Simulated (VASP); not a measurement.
Wanted: the native input for a VASP 6.6.1 run.

- Task: relaxation of cell and atoms
- Functional: r2SCAN
- Potentials or basis: VASP PAW PBE potentials, release 64 (B, N)
- Cutoff: 660 eV
- k mesh: 10 × 10 × 10
- Occupations: gaussian, width 0.1 eV
- Spin: no spin polarisation
- Target pressure: 162 GPa
- Dipole correction: no
- Further INCAR settings: ALGO = Normal; EDIFF = 1e-07; IBRION = 2; EDIFFG = -0.05; NSW = 80; ISIF = 3

The system is BN.

```
B N
1.0
     0.00000    1.80750    1.80750
     1.80750    0.00000    1.80750
     1.80750    1.80750    0.00000
B N
1 1
Direct
  0.00000 0.00000 0.00000
  0.25000 0.25000 0.25000
```

The input as run:

POSCAR

```
BN
1.0
    0.0000000000      1.8075000000      1.8075000000
    1.8075000000      0.0000000000      1.8075000000
    1.8075000000      1.8075000000      0.0000000000
B N
1 1
Direct
    0.0000000000      0.0000000000      0.0000000000
    0.2500000000      0.2500000000      0.2500000000
```

INCAR.step1

```
PREC = Accurate
ENCUT = 660
ISMEAR = 0
SIGMA = 0.1
LREAL = F
LASPH = T
NELM = 120
GGA = PE
ALGO = Normal
EDIFF = 1E-5
LWAVE = T
LCHARG = F
GGA_COMPAT = F
IBRION = 2
ISIF = 3
EDIFFG = -0.005
NELMIN = 4
NSW = 100
```

INCAR.step2

```
PREC = Accurate
ENCUT = 660
EDIFF = 1E-7
ISMEAR = 0
SIGMA = 0.1
LREAL = F
LASPH = T
NELM = 120
ALGO = Normal
ISIF = 3
LWAVE = F
LCHARG = F
METAGGA = R2SCAN
LMIXTAU = T
IBRION = 2
NSW = 80
EDIFFG = -0.05
PSTRESS = 1620.0
ISTART = 1
GGA_COMPAT = F
NELMIN = 4
```

KPOINTS

```
Automatic mesh
0
Gamma
  10 10 10
```

Potentials or basis: VASP PAW PBE potentials, release 64 (B, N).

Command:

```console
$ cat potpaw_PBE.64/B/POTCAR potpaw_PBE.64/N/POTCAR > POTCAR
$ cp INCAR.step1 INCAR
$ mpirun -np 1 vasp_std > vasp.out
$ cp INCAR.step2 INCAR
$ mpirun -np 1 vasp_std > vasp.out
```

Results of the run:

```
Relaxed volume                                             : 4.54 Å³/atom
Relaxed cell                                               : a = 2.343 Å, b = 2.343 Å, c = 2.343 Å, α = 60.00°, β = 60.00°, γ = 60.00°
Space group after relaxing (to 0.1 Å)                      : F-43m (No. 216)
Energy change on relaxing (the run minimises the enthalpy) : +562.2 meV/atom
Ionic steps                                                : 5
Pressure after relaxing                                    : 162.6 GPa
Band gap on the k mesh                                     : 5.25 eV (least direct gap 10.81 eV)
```

Caveat: the cell is relaxed towards a set pressure, so the run minimises the enthalpy, not the energy; the volume moved by over 15 % at a fixed basis, so the end points are rough; the PAW data sets were made with another functional, which shifts forces and pressure a little.

It took 120 s on 1 thread of Intel Xeon 8481C, with other jobs on the host, peak memory 0.14 GiB.
